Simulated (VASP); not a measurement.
# RaH2 (I4/mmm) in VASP: settings compared

Aim: see how the results for RaH2 move with the level of theory and the settings. Levels: PBE, PBEsol, LDA. Tasks: single point.

Program: VASP 6.6.1. These are calculated values, not measurements. Logs are shortened: lines on timing, memory, paths and dates and some standing lists are left out, and cuts for length are marked.

**1. The cell of the first run**

Symmetry: I4/mmm, No. 139, tetragonal system. Conventional cell: a = 4.605 Å, b = 4.605 Å, c = 6.500 Å, α = 90.00°, β = 90.00°, γ = 90.00°. Ra (site symmetry 4/mmm) has 8 H at 2.82 Å within 3.7 Å. H (site symmetry -4m2) has 4 Ra at 2.82 Å and 6 H at 3.25 to 3.26 Å within 3.7 Å.

**2. Single point, PBE (22.97 Å³/atom)**

Input file INCAR:

```
SYSTEM = RaH2
ALGO = Normal
EDIFF = 1E-6
ENCUT = 500
GGA = PE
GGA_COMPAT = .FALSE.
ISIF = 2
ISMEAR = 0
LASPH = .TRUE.
LCHARG = .TRUE.
LELF = .TRUE.
LREAL = .FALSE.
LVHAR = .TRUE.
LWAVE = .FALSE.
NBANDS = 13
NELM = 120
PREC = Accurate
SIGMA = 0.05
```

Input file KPOINTS:

```
k-points
0
G
  8 8 8
  0 0 0
```

Input file POSCAR:

```
RaH2
1.0
   -2.3024647308      2.3024647308      3.2500402556
    2.3024647308     -2.3024647308      3.2500402556
    2.3024647308      2.3024647308     -3.2500402556
Ra H
1 2
Direct
    0.0000000000      0.0000000000      0.0000000000
    0.7500000000      0.2500000000      0.5000000000
    0.2500000000      0.7500000000      0.5000000000
```

Potentials or basis: VASP PAW PBE potentials, release 64 (Ra_sv, H).

Command:

```bash
> cat potpaw_PBE.64/Ra_sv/POTCAR potpaw_PBE.64/H/POTCAR > POTCAR
> mpirun -np 1 vasp_std > vasp.out
```

OUTCAR:

```text
SYSTEM = RaH2
   EDIFF = 1E-6
   ENCUT = 500
   GGA = PE
   ISIF = 2
   ISMEAR = 0
   LASPH = .TRUE.
   LREAL = .FALSE.
   NELM = 120
   PREC = Accurate

 ion  position               nearest neighbor table
   1  0.000  0.000  0.000-
   2  0.750  0.250  0.500-
   3  0.250  0.750  0.500-

  LATTYP: Found a body centered tetragonal cell.
 ALAT       =     4.6049294616
 C/A-ratio  =     1.4115483343

  Lattice vectors:

 A1 = (  -2.3024647308,   2.3024647308,   3.2500402556)
 A2 = (   2.3024647308,  -2.3024647308,   3.2500402556)
 A3 = (   2.3024647308,   2.3024647308,  -3.2500402556)

Analysis of symmetry for initial positions (statically):
=====================================================================
 Subroutine PRICEL returns:
 Original cell was already a primitive cell.

 Routine SETGRP: Setting up the symmetry group for a
 body centered tetragonal supercell.

 Subroutine GETGRP returns: Found 16 space group operations
 (whereof 16 operations were pure point group operations)
 out of a pool of 16 trial point group operations.

The static configuration has the point symmetry D_4h.

Analysis of symmetry for dynamics (positions and initial velocities):
=====================================================================
 Subroutine PRICEL returns:
 Original cell was already a primitive cell.

 Routine SETGRP: Setting up the symmetry group for a
 body centered tetragonal supercell.

 Subroutine GETGRP returns: Found 16 space group operations
 (whereof 16 operations were pure point group operations)
 out of a pool of 16 trial point group operations.

The dynamic configuration has the point symmetry D_4h.

 Subroutine INISYM returns: Found 16 space group operations
 (whereof 16 operations are pure point group operations),
 and found     1 'primitive' translations

----------------------------------------------------------------------------------------

                                     Primitive cell

  volume of cell :      68.9183

  direct lattice vectors                    reciprocal lattice vectors
    -2.302464731  2.302464731  3.250040256     0.000000000  0.217158592  0.153844248
     2.302464731 -2.302464731  3.250040256     0.217158592  0.000000000  0.153844248
     2.302464731  2.302464731 -3.250040256     0.217158592  0.217158592  0.000000000

  length of vectors
     4.600592281  4.600592281  4.600592281     0.266131372  0.266131372  0.307108627

  position of ions in fractional coordinates (direct lattice)
     0.000000000  0.000000000  0.000000000
     0.750000000  0.250000000  0.500000000
     0.250000000  0.750000000  0.500000000

  ion indices of the primitive-cell ions
   primitive index   ion index
                 1           1
                 2           2
                 3           3

----------------------------------------------------------------------------------------

 KPOINTS: k-points

Automatic generation of k-mesh.
 Grid dimensions read from file:
 generate k-points for:    8    8    8

 Generating k-lattice:

  Cartesian coordinates                     Fractional coordinates (reciprocal lattice)
     0.000000000  0.027144824  0.019230531     0.125000000 -0.000000000  0.000000000
     0.027144824  0.000000000  0.019230531    -0.000000000  0.125000000  0.000000000
     0.027144824  0.027144824  0.000000000     0.000000000  0.000000000  0.125000000

  Length of vectors
     0.033266421  0.033266421  0.038388578

  Shift w.r.t. Gamma in fractional coordinates (k-lattice)
     0.000000000  0.000000000  0.000000000

 Subroutine IBZKPT returns following result:
 ===========================================

 Found     59 irreducible k-points:

 Following reciprocal coordinates:
            Coordinates               Weight
  0.000000  0.000000  0.000000      1.000000
  0.125000 -0.000000  0.000000      8.000000
  0.250000 -0.000000  0.000000      8.000000
  0.375000  0.000000  0.000000      8.000000
  0.500000 -0.000000  0.000000      4.000000
  0.125000  0.125000  0.000000      8.000000
[... 16 lines left out ...]
  0.250000  0.125000  0.125000     16.000000
  0.375000  0.125000  0.125000      8.000000
 [... further k-points ...]
   k-points           NKPTS =     59   k-points in BZ     NKDIM =     59   number of bands    NBANDS=     13
   number of dos      NEDOS =    301   number of ions     NIONS =      3
   total plane-waves  NPLWV =  46656
   dimension x,y,z NGX =    36 NGY =   36 NGZ =   36
   dimension x,y,z NGXF=    72 NGYF=   72 NGZF=   72
   ions per type =               1   2
   NGX,Y,Z   is equivalent  to a cutoff of  13.01, 13.01, 13.01 a.u.
   NGXF,Y,Z  is equivalent  to a cutoff of  26.02, 26.02, 26.02 a.u.
 SYSTEM =  RaH2
   PREC   = accura    normal or accurate (medium, high low for compatibility)
   ISTART =      0    job   : 0-new  1-cont  2-samecut
   ICHARG =      2    charge: 1-file 2-atom 10-const
   ISPIN  =      1    spin polarized calculation?
   LNONCOLLINEAR =      F non collinear calculations
   LSORBIT =      F    spin-orbit coupling
   LASPH  =      T    aspherical Exc in radial PAW
   ENCUT  =  500.0 eV  36.75 Ry    6.06 a.u.   8.39  8.39  8.39*2*pi/ulx,y,z
   NELM   =    120;   NELMIN=  2; NELMDL= -5     # of ELM steps
   EDIFF  = 0.1E-05   stopping-criterion for ELM
   LREAL  =      F    real-space projection
   EDIFFG = 0.1E-04   stopping-criterion for IOM
   NSW    =      0    number of steps for IOM
   IBRION =     -1    ionic relax: 0-MD 1-quasi-New 2-CG
   NFREE  =      0    steps in history (QN), initial steepest desc. (CG)
   ISIF   =      2    stress and relaxation
   ISYM   =      2    0-nonsym 1-usesym 2-fastsym
   POTIM  = 0.5000    time-step for ionic-motion
   TEBEG  =    0.0;   TEEND  =   0.0 temperature during run
   PSTRESS=    0.0 pullay stress
   NELECT =      12.0000    total number of electrons
   NUPDOWN=      -1.0000    fix difference up-down
   EMIN   =  10.00;   EMAX   =-10.00  energy-range for DOS
   EFERMI =   0.00;   METHOD = LEGACY
   ISMEAR =     0;   SIGMA  =   0.05  broadening in eV -4-tet -1-fermi 0-gaus
   EFERMI_NEDOS =   21; number of points for ismear=-14 and -15
   IALGO  =     38    algorithm
   IMIX   =      4    mixing-type and parameters
     AMIX     =   0.40;   BMIX     =  1.00
     AMIX_MAG =   1.60;   BMIX_MAG =  1.00
  volume/ion in A,a.u.               =      22.97       155.03
  Fermi-wavevector in a.u.,A,eV,Ry     =   0.914163  1.727518 11.370309  0.835694
  Thomas-Fermi vector in A             =   2.038758
   LORBIT       =      0    0 simple, 1 ext, 2 COOP (PROOUT), +10 PAW based schemes
   GGA     = PE    functional components
   LHFCALC =     F    Hartree Fock is set to
   AEXX    =    0.0000 exact exchange contribution
   IVDW    =     0    specifies the selected vdW correction
   LEPSILON=     F    determine dielectric tensor
   LRPA    =     F    only Hartree local field effects (RPA)
 non-spin polarized calculation
 Gauss-broadening in eV      SIGMA  =   0.05
  energy-cutoff  :      500.00
  volume of cell :       68.92
 maximum number of plane-waves:      1807
 NGX is ok and might be reduce to    36
   NGX = 17   NGY = 17   NGZ = 17

 number of electron      12.0000001 magnetization

 Free energy of the ion-electron system (eV)
  ---------------------------------------------------
  ext. energy  EPLUGINS =         0.00000000
  ---------------------------------------------------
  free energy    TOTEN  =        -9.24006046 eV

  energy without entropy =       -9.24006046  energy(sigma->0) =       -9.24006046

 E-fermi :   1.1430     XC(G=0):  -7.7500

 val. band max:        0.8955984775   @ k =   0.0000   0.0000   0.0000
 cond. band min:       2.5078583803   @ k =   0.5000   0.5000   0.0000
 fundamental gap:      1.6122599028
 Fermi energy:         1.1430068130

 k-point     1 :       0.0000    0.0000    0.0000
  band No.  band energies     occupation
      1     -27.4408      2.00000
      2      -8.9522      2.00000
      3      -8.9512      2.00000
      4      -8.9512      2.00000
      5      -2.4246      2.00000
      6       0.8956      2.00000
      7       4.9713      0.00000
      8       4.9713      0.00000
      9       4.9816      0.00000
     10       7.1981      0.00000
     11       7.2173      0.00000
     12       8.6023      0.00000
     13       8.9727      0.00000

 k-point     2 :       0.1250   -0.0000    0.0000
  band No.  band energies     occupation
      1     -27.4365      2.00000
      2      -9.0741      2.00000
      3      -8.9641      2.00000
      4      -8.9637      2.00000
      5      -2.1512      2.00000
      6       0.6371      2.00000
      7       5.0944      0.00000
      8       5.1020      0.00000
      9       5.5099      0.00000
     10       6.8863      0.00000
     11       6.9011      0.00000
     12       7.6892      0.00000
     13       9.5522      0.00000

 k-point     3 :       0.2500   -0.0000    0.0000
  band No.  band energies     occupation
      1     -27.4264      2.00000
      2      -9.3435      2.00000
      3      -8.9936      2.00000
      4      -8.9935      2.00000
      5      -1.5624      2.00000
      6       0.2995      2.00000
      7       5.2212      0.00000
      8       5.2325      0.00000
      9       6.1561      0.00000
     10       6.8063      0.00000
     11       6.8124      0.00000
     12       7.6322      0.00000
     13      10.5075      0.00000
[... 305 lines left out ...]
 k-point    23 :       0.2500    0.1250    0.1250
  band No.  band energies     occupation
      1     -27.4106      2.00000
      2      -9.5323      2.00000
      3      -9.2121      2.00000
      4      -9.0699      2.00000
      5      -0.6266      2.00000
      6       0.0737      2.00000
      7       4.0348      0.00000
      8       5.6356      0.00000
      9       6.5902      0.00000
     10       7.6550      0.00000
     11       8.1722      0.00000
     12       8.9847      0.00000
     13       9.7195      0.00000

 k-point    24 :       0.3750    0.1250    0.1250
  band No.  band energies     occupation
      1     -27.4072      2.00000
      2      -9.5793      2.00000
      3      -9.2454      2.00000
      4      -9.0881      2.00000
      5      -0.6396      2.00000
      6       0.3326      2.00000
      7       3.9910      0.00000
      8       5.4517      0.00000
      9       6.6400      0.00000
     10       7.9779      0.00000
     11       8.2985      0.00000
     12       8.6509      0.00000
     13      10.3889      0.00000

 [... further k-points ...]

------------------------ aborting loop because EDIFF is reached ----------------------------------------

  FORCE on cell =-STRESS in cart. coord.  units (eV):
  Direction    XX          YY          ZZ          XY          YZ          ZX
  --------------------------------------------------------------------------------------
  -------------------------------------------------------------------------------------
  Total        0.1854824      0.1854824      0.2084376      0.0000000      0.0000000      0.0000000
  in kB        4.3119985      4.3119985      4.8456485      0.0000000      0.0000000      0.0000000
  external PRESSURE =       4.4898818 kB  Pullay stress =       0.0000000 kB

 VOLUME and BASIS-vectors are now :
 -----------------------------------------------------------------------------
  energy-cutoff  :      500.00
  volume of cell :       68.92
      direct lattice vectors                 reciprocal lattice vectors
    -2.302464731  2.302464731  3.250040256     0.000000000  0.217158592  0.153844248
     2.302464731 -2.302464731  3.250040256     0.217158592  0.000000000  0.153844248
     2.302464731  2.302464731 -3.250040256     0.217158592  0.217158592  0.000000000

 POSITION                                       TOTAL-FORCE (eV/Angst)
 -----------------------------------------------------------------------------------
      0.00000      0.00000      0.00000        -0.000000     -0.000000     -0.000000
      0.00000      2.30246      1.62502         0.000000      0.000000      0.000000
      2.30246      0.00000      1.62502        -0.000000     -0.000000      0.000000
 -----------------------------------------------------------------------------------
    total drift:                               -0.000000      0.000000      0.000000

  FREE ENERGIE OF THE ION-ELECTRON SYSTEM (eV)
  ---------------------------------------------------
  free  energy   TOTEN  =        -9.2400604627 eV

  energy  without entropy=       -9.2400604627  energy(sigma->0) =       -9.24006046
```

Run time: 2.6 min. Hardware: 1 thread of Intel Xeon 8259CL, shared host; peak memory 0.25 GiB.

Results:

| Item | Value |
| --- | --- |
| Free energy | -9.2401 eV |
| Pressure | 0.4 GPa |
| Band gap on the k mesh | 1.61 eV (least direct gap 1.80 eV) |

Levels at points of the mesh, in eV from the valence-band top:
| k point | band 2 | band 3 | band 4 | band 5 | band 6 | band 7 | band 8 | band 9 | band 10 | band 11 |
| --- | --- | --- | --- | --- | --- | --- | --- | --- | --- | --- |
| (0.00, 0.00, 0.00) | -9.85 | -9.85 | -9.85 | -3.32 | 0.00 | 4.08 | 4.08 | 4.09 | 6.30 | 6.32 |
| (0.50, 0.00, 0.00) | -10.57 | -9.93 | -9.93 | -2.12 | -0.18 | 4.10 | 4.11 | 5.15 | 7.12 | 7.70 |
| (0.50, 0.50, 0.00) | -10.57 | -10.07 | -10.07 | -1.59 | -0.19 | 1.61 | 6.95 | 6.96 | 7.87 | 7.99 |
| (0.50, 0.50, 0.50) | -10.57 | -10.07 | -10.07 | -1.60 | -0.19 | 1.62 | 6.95 | 6.95 | 7.87 | 8.00 |

Caveat: spin-orbit coupling is left out, which moves the levels of the heavy elements.

**3. Single point, PBEsol**

This run uses another cell than the first one, of 23.44 Å³/atom.

Input file INCAR:

```
PREC = Accurate
ENCUT = 500
EDIFF = 1E-6
ISMEAR = 0
SIGMA = 0.05
LREAL = F
LASPH = T
NELM = 120
ALGO = Normal
ISIF = 2
LWAVE = F
LCHARG = F
GGA = PS
NBANDS = 13
GGA_COMPAT = F
```

Input file KPOINTS:

```
regular mesh
0
Gamma
  8 8 8
```

Input file POSCAR:

```
RaH2
1.0
   -2.3180223969      2.3180223969      3.2720006532
    2.3180223969     -2.3180223969      3.2720006532
    2.3180223969      2.3180223969     -3.2720006532
Ra H
1 2
Direct
    0.0000000000      0.0000000000      0.0000000000
    0.7500000000      0.2500000000      0.5000000000
    0.2500000000      0.7500000000      0.5000000000
```

Potentials or basis: VASP PAW PBE potentials, release 64 (Ra_sv, H).

Command:

```bash
> cat potpaw_PBE.64/Ra_sv/POTCAR potpaw_PBE.64/H/POTCAR > POTCAR
> mpirun -np 1 vasp_std > vasp.out
```

OUTCAR:

```text
PREC = Accurate
   ENCUT = 500
   EDIFF = 1E-6
   ISMEAR = 0
   LREAL = F
   LASPH = T
   NELM = 120
   ISIF = 2
   GGA = PS

 ion  position               nearest neighbor table
   1  0.000  0.000  0.000-
   2  0.750  0.250  0.500-
   3  0.250  0.750  0.500-

  LATTYP: Found a body centered tetragonal cell.
 ALAT       =     4.6360447938
 C/A-ratio  =     1.4115483343

  Lattice vectors:

 A1 = (  -2.3180223969,   2.3180223969,   3.2720006532)
 A2 = (   2.3180223969,  -2.3180223969,   3.2720006532)
 A3 = (   2.3180223969,   2.3180223969,  -3.2720006532)

Analysis of symmetry for initial positions (statically):
=====================================================================
 Subroutine PRICEL returns:
 Original cell was already a primitive cell.

 Routine SETGRP: Setting up the symmetry group for a
 body centered tetragonal supercell.

 Subroutine GETGRP returns: Found 16 space group operations
 (whereof 16 operations were pure point group operations)
[... 179 lines left out ...]
      4      -9.1833      2.00000
      5      -2.6164      2.00000
      6       0.8038      2.00000
      7       4.6546      0.00000
      8       4.6546      0.00000
      9       4.6647      0.00000
     10       6.8683      0.00000
     11       6.8876      0.00000
     12       8.2367      0.00000
     13       8.6590      0.00000
[... 354 lines left out ...]
  band No.  band energies     occupation
      1     -27.6560      2.00000
      2      -9.7832      2.00000
      3      -9.4639      2.00000
      4      -9.3149      2.00000
      5      -0.7935      2.00000
      6       0.1766      2.00000
      7       3.6417      0.00000
      8       5.1194      0.00000
      9       6.2737      0.00000
     10       7.6436      0.00000
     11       7.9285      0.00000
     12       8.2900      0.00000
     13      10.0398      0.00000

 [... further k-points ...]

------------------------ aborting loop because EDIFF is reached ----------------------------------------

  FORCE on cell =-STRESS in cart. coord.  units (eV):
  Direction    XX          YY          ZZ          XY          YZ          ZX
  --------------------------------------------------------------------------------------
  -------------------------------------------------------------------------------------
  Total       -0.5254491     -0.5254491     -0.5020674      0.0000000      0.0000000      0.0000000
  in kB      -11.9710605    -11.9710605    -11.4383662      0.0000000      0.0000000      0.0000000
  external PRESSURE =     -11.7934958 kB  Pullay stress =       0.0000000 kB

 VOLUME and BASIS-vectors are now :
 -----------------------------------------------------------------------------
  energy-cutoff  :      500.00
  volume of cell :       70.32
      direct lattice vectors                 reciprocal lattice vectors
    -2.318022397  2.318022397  3.272000653     0.000000000  0.215701108  0.152811705
     2.318022397 -2.318022397  3.272000653     0.215701108  0.000000000  0.152811705
     2.318022397  2.318022397 -3.272000653     0.215701108  0.215701108  0.000000000

 POSITION                                       TOTAL-FORCE (eV/Angst)
 -----------------------------------------------------------------------------------
      0.00000      0.00000      0.00000        -0.000000      0.000000     -0.000000
      0.00000      2.31802      1.63600         0.000000     -0.000000     -0.000000
      2.31802      0.00000      1.63600        -0.000000      0.000000      0.000000
 -----------------------------------------------------------------------------------
    total drift:                               -0.000000      0.000000      0.000000

  FREE ENERGIE OF THE ION-ELECTRON SYSTEM (eV)
  ---------------------------------------------------
  free  energy   TOTEN  =        -9.2743503930 eV

  energy  without entropy=       -9.2743503930  energy(sigma->0) =       -9.27435039
```

stdout:

```text
POSCAR found type information on POSCAR RaH
 POSCAR found :  2 types and       3 ions
 scaLAPACK will be used
 -----------------------------------------------------------------------------
|                                                                             |
|                                                                             |
|     You enforced a specific xc type in the INCAR file but a different       |
|     I HOPE YOU KNOW WHAT YOU ARE DOING!                                     |
|                                                                             |
 -----------------------------------------------------------------------------

 LDA part: xc-table for (Slater+PW92), standard interpolation
 POSCAR, INCAR and KPOINTS ok, starting setup
 FFT: planning ... GRIDC
 FFT: planning ... GRID_SOFT
 FFT: planning ... GRID
 WAVECAR not read
 entering main loop
```

Wall time 2.2 min (1 thread of Intel Xeon 8259CL, shared host); peak memory 0.25 GiB.

What came out:

```yaml
Free_energy: -9.2744 eV
Pressure: -1.2 GPa
Band_gap_on_the_k_mesh: 1.37 eV (least direct gap 1.65 eV)
```

Caveat: the PAW data sets were made with another functional, which shifts forces and pressure a little; spin-orbit coupling is left out, which moves the levels of the heavy elements. A k mesh can miss the band edges.

(Continued in part 2 of 2.)
